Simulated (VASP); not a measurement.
# TaN (Fmm2) in VASP: notebook

The runs below take TaN through single point, with LDA.

Everything below comes from runs of VASP 6.6.1. Logs are shortened: lines on timing, memory, paths and dates and some standing lists are left out, and cuts for length are marked.

### 1 The cell of the first run

The structure is orthorhombic, space group Fmm2 (No. 42). The conventional cell has a = 4.349 Å, b = 4.522 Å, c = 4.522 Å, α = 90.00°, β = 90.00°, γ = 90.00°. Ta (site symmetry mm2) has 6 N at 2.06 to 2.47 Å within 2.7 Å. Within 2.7 Å of N (site symmetry mm2) lie 6 Ta at 2.06 to 2.47 Å.

### 2 Single point, LDA (atoms displaced along a vibrational mode, the cell strained)

INCAR

```
SYSTEM = TaN
PREC = Accurate
ENCUT = 700
EDIFF = 1E-6
ISMEAR = 0
SIGMA = 0.15
LREAL = .FALSE.
LASPH = .TRUE.
NELM = 120
ALGO = Normal
ISIF = 2
LWAVE = .FALSE.
LCHARG = .FALSE.
NBANDS = 16
GGA_COMPAT = .FALSE.
```

KPOINTS

```
Automatic mesh
0
G
  18 18 18
  0 0 0
```

POSCAR

```
TaN
1.0
    0.0000000000      2.2612401490      2.1742693740
    2.2612401490      0.0000000000      2.1742693740
    2.2612401490      2.2612401490      0.0000000000
Ta N
1 1
Direct
    0.4967281469      0.5032718531      0.5032718531
    0.0422670719     -0.0422670719     -0.0422670719
```

Potentials or basis: VASP PAW LDA potentials, release 64 (Ta_sv_GW, N).

On the command line:

```sh
> cat potpaw_LDA.64/Ta_sv_GW/POTCAR potpaw_LDA.64/N/POTCAR > POTCAR
> mpirun -np 1 vasp_std > vasp.out
```

OUTCAR:

```text
SYSTEM = TaN
   PREC = Accurate
   ENCUT = 700
   EDIFF = 1E-6
   ISMEAR = 0
   LREAL = .FALSE.
   LASPH = .TRUE.
   NELM = 120
   ISIF = 2

 ion  position               nearest neighbor table
   1  0.497  0.503  0.503-   2 2.06   2 2.18   2 2.18   2 2.27   2 2.27   2 2.47
   2  0.042  0.958  0.958-   1 2.06   1 2.18   1 2.18   1 2.27   1 2.27   1 2.47

  LATTYP: Found a body centered tetragonal cell.
 ALAT       =     3.1978764865
 C/A-ratio  =     1.3598207330

  Lattice vectors:

 A1 = (   0.0000000000,  -2.2612401490,  -2.1742693740)
 A2 = (   0.0000000000,   2.2612401490,  -2.1742693740)
 A3 = (   2.2612401490,   0.0000000000,   2.1742693740)

Analysis of symmetry for initial positions (statically):
=====================================================================
 Subroutine PRICEL returns:
 Original cell was already a primitive cell.

 Routine SETGRP: Setting up the symmetry group for a
 body centered tetragonal supercell.

 Subroutine GETGRP returns: Found  4 space group operations
 (whereof  4 operations were pure point group operations)
 out of a pool of 16 trial point group operations.

The static configuration has the point symmetry C_2v.

Analysis of symmetry for dynamics (positions and initial velocities):
=====================================================================
 Subroutine PRICEL returns:
 Original cell was already a primitive cell.

 Routine SETGRP: Setting up the symmetry group for a
 body centered tetragonal supercell.

 Subroutine GETGRP returns: Found  4 space group operations
 (whereof  4 operations were pure point group operations)
 out of a pool of 16 trial point group operations.

The dynamic configuration has the point symmetry C_2v.

 Subroutine INISYM returns: Found  4 space group operations
 (whereof  4 operations are pure point group operations),
 and found     1 'primitive' translations

----------------------------------------------------------------------------------------

                                     Primitive cell

  volume of cell :      22.2350

  direct lattice vectors                    reciprocal lattice vectors
     0.000000000  2.261240149  2.174269374    -0.221117602  0.221117602  0.229962306
     2.261240149  0.000000000  2.174269374     0.221117602 -0.221117602  0.229962306
     2.261240149  2.261240149  0.000000000     0.221117602  0.221117602 -0.229962306

  length of vectors
     3.136981722  3.136981722  3.197876486     0.388160599  0.388160599  0.388160599

  position of ions in fractional coordinates (direct lattice)
[... 79 lines left out ...]
   EDIFF  = 0.1E-05   stopping-criterion for ELM
   LREAL  =      F    real-space projection
   EDIFFG = 0.1E-04   stopping-criterion for IOM
   NSW    =      0    number of steps for IOM
   IBRION =     -1    ionic relax: 0-MD 1-quasi-New 2-CG
   NFREE  =      0    steps in history (QN), initial steepest desc. (CG)
   ISIF   =      2    stress and relaxation
   ISYM   =      2    0-nonsym 1-usesym 2-fastsym
   POTIM  = 0.5000    time-step for ionic-motion
   TEBEG  =    0.0;   TEEND  =   0.0 temperature during run
   PSTRESS=    0.0 pullay stress
   NELECT =      18.0000    total number of electrons
   NUPDOWN=      -1.0000    fix difference up-down
   EMIN   =  10.00;   EMAX   =-10.00  energy-range for DOS
   EFERMI =   0.00;   METHOD = LEGACY
   ISMEAR =     0;   SIGMA  =   0.15  broadening in eV -4-tet -1-fermi 0-gaus
   EFERMI_NEDOS =   21; number of points for ismear=-14 and -15
   IALGO  =     38    algorithm
   IMIX   =      4    mixing-type and parameters
     AMIX     =   0.40;   BMIX     =  1.00
     AMIX_MAG =   1.60;   BMIX_MAG =  1.00
  volume/ion in A,a.u.               =      11.12        75.02
  Fermi-wavevector in a.u.,A,eV,Ry     =   1.525762  2.883272 31.673673  2.327949
  Thomas-Fermi vector in A             =   2.633888
   LORBIT       =      0    0 simple, 1 ext, 2 COOP (PROOUT), +10 PAW based schemes
   GGA     = CA    functional components
   LHFCALC =     F    Hartree Fock is set to
   AEXX    =    0.0000 exact exchange contribution
   IVDW    =     0    specifies the selected vdW correction
   LEPSILON=     F    determine dielectric tensor
   LRPA    =     F    only Hartree local field effects (RPA)
 non-spin polarized calculation
 Gauss-broadening in eV      SIGMA  =   0.15
  energy-cutoff  :      700.00
  volume of cell :       22.23
 maximum number of plane-waves:       954
   NGX = 13   NGY = 13   NGZ = 13

 number of electron      18.0000000 magnetization

 Free energy of the ion-electron system (eV)
  ---------------------------------------------------
  ext. energy  EPLUGINS =         0.00000000
  ---------------------------------------------------
  free energy    TOTEN  =       -26.41634628 eV

  energy without entropy =      -26.40642191  energy(sigma->0) =      -26.41138409

 E-fermi :  12.6948     XC(G=0): -13.7851

 val. band max:       12.6893081610   @ k =   0.0000  -0.2778   0.2778
 cond. band min:      12.6962173272   @ k =   0.2222   0.0000   0.2222
 fundamental gap:      0.0069091662
 Fermi energy:        12.6948072891

 k-point     1 :       0.0000    0.0000    0.0000
  band No.  band energies     occupation
      1     -56.3190      2.00000
      2     -22.8023      2.00000
      3     -22.7680      2.00000
      4     -22.7491      2.00000
      5      -5.4427      2.00000
      6       8.3377      2.00000
[... 433 lines left out ...]
      3     -22.8248      2.00000
      4     -22.8077      2.00000
      5      -4.3011      2.00000
      6       5.2921      2.00000
[... 8 lines left out ...]
     15      24.7407      0.00000
     16      28.0484      0.00000

 [... further k-points ...]

------------------------ aborting loop because EDIFF is reached ----------------------------------------

  FORCE on cell =-STRESS in cart. coord.  units (eV):
  Direction    XX          YY          ZZ          XY          YZ          ZX
  --------------------------------------------------------------------------------------
  -------------------------------------------------------------------------------------
  Total       -1.8365721     -4.0247237     -1.4212805      0.0000000      0.0000000      0.0000000
  in kB     -132.3371732   -290.0079706   -102.4126605      0.0000000      0.0000000      0.0000000
  external PRESSURE =    -174.9192681 kB  Pullay stress =       0.0000000 kB

 VOLUME and BASIS-vectors are now :
 -----------------------------------------------------------------------------
  energy-cutoff  :      700.00
  volume of cell :       22.23
      direct lattice vectors                 reciprocal lattice vectors
     0.000000000  2.261240149  2.174269374    -0.221117602  0.221117602  0.229962306
     2.261240149  0.000000000  2.174269374     0.221117602 -0.221117602  0.229962306
     2.261240149  2.261240149  0.000000000     0.221117602  0.221117602 -0.229962306

 POSITION                                       TOTAL-FORCE (eV/Angst)
 -----------------------------------------------------------------------------------
      2.27604      2.26124      2.17427        -1.174084      0.000000      0.000000
      4.33133      2.26124      2.17427         1.174084      0.000000      0.000000
 -----------------------------------------------------------------------------------
    total drift:                               -0.000137     -0.000000     -0.000000

  FREE ENERGIE OF THE ION-ELECTRON SYSTEM (eV)
  ---------------------------------------------------
  free  energy   TOTEN  =       -26.4163462762 eV

  energy  without entropy=      -26.4064219066  energy(sigma->0) =      -26.41138409
```

Wall time 4.6 min (1 thread of AMD EPYC 9R45 (Zen 5), shared host); peak memory 0.56 GiB.

Results:

* Free energy: -26.4163 eV
* Pressure: -17.5 GPa
* Largest force: 1.174 eV/Å
* Band gap on the k mesh: zero (bands 9 and 10 overlap by 3.00 eV)

Forces on the atoms (eV/Å):
```
Ta  -1.174  0.000  0.000
N    1.174  0.000  0.000
```

Stress tensor (GPa, compression positive):
```
-13.23   0.00   0.00
  0.00 -29.00   0.00
  0.00   0.00 -10.24
```

Caveat: the cell differs from its parent crystal (atoms displaced along a vibrational mode, the cell strained); the stress differs along the axes, from -29 to -10 GPa; spin-orbit coupling is left out, which moves the levels of the heavy elements; forces of over 1 eV/Å act on the atoms, so gaps and moduli don't describe the material at rest.

### 3 Single point, LDA (atoms displaced along a vibrational mode, the cell strained)

INCAR

```
PREC = Accurate
ENCUT = 700
EDIFF = 1E-6
ISMEAR = 0
SIGMA = 0.15
LREAL = F
LASPH = T
NELM = 120
ALGO = Normal
ISIF = 2
LWAVE = F
LCHARG = F
NBANDS = 16
GGA_COMPAT = F
```

KPOINTS

```
Automatic mesh
0
Gamma
  18 18 18
```

POSCAR

```
TaN
1.0
    0.0000000000      2.2323223663      2.1742693740
    2.2323223663      0.0000000000      2.1742693740
    2.2323223663      2.2323223663      0.0000000000
Ta N
1 1
Direct
    0.4956387160      0.5043612840      0.5043612840
    0.0563407651     -0.0563407651     -0.0563407651
```

Potentials or basis: VASP PAW LDA potentials, release 64 (Ta_sv_GW, N).

On the command line:

```sh
> cat potpaw_LDA.64/Ta_sv_GW/POTCAR potpaw_LDA.64/N/POTCAR > POTCAR
> mpirun -np 1 vasp_std > vasp.out
```

Wall time 2.8 min (1 thread of Intel Xeon 6975P-C (Granite Rapids), shared host); peak memory 0.58 GiB.

It converged, with:

- Free energy: -26.3431 eV
- Pressure: -5.1 GPa
- Largest force: 2.415 eV/Å
- Band gap on the k mesh: zero (bands 9 and 10 overlap by 2.91 eV)

Forces on the atoms (eV/Å):
```
Ta  -2.415  0.000  0.000
N    2.415  0.000  0.000
```

Stress tensor (GPa, compression positive):
```
 11.59   0.00   0.00
  0.00 -20.10   0.00
  0.00   0.00  -6.91
```

Levels at points of the mesh, in eV from the Fermi level:
```csv
k point,band 6,band 7,band 8,band 9,band 10,band 11,band 12,band 13
"(0.00, 0.00, 0.00)",-4.83,-4.81,-4.69,-1.95,-0.50,-0.47,0.17,1.59
"(0.50, 0.00, 0.00)",-9.96,-7.26,-7.15,1.59,1.89,2.09,3.73,6.47
"(0.50, 0.50, 0.00)",-6.83,-6.25,-4.76,-2.63,2.65,3.57,3.63,4.09
"(0.50, 0.00, 0.50)",-6.81,-6.51,-4.75,-2.41,2.62,3.39,3.78,4.25
"(0.00, 0.50, 0.50)",-6.29,-5.15,-4.45,-4.36,2.21,3.27,3.38,3.70
```

Caveat: the cell differs from its parent crystal (atoms displaced along a vibrational mode, the cell strained); the stress differs along the axes, from -20 to 12 GPa; spin-orbit coupling is left out, which moves the levels of the heavy elements; forces of over 1 eV/Å act on the atoms, so gaps and moduli don't describe the material at rest.
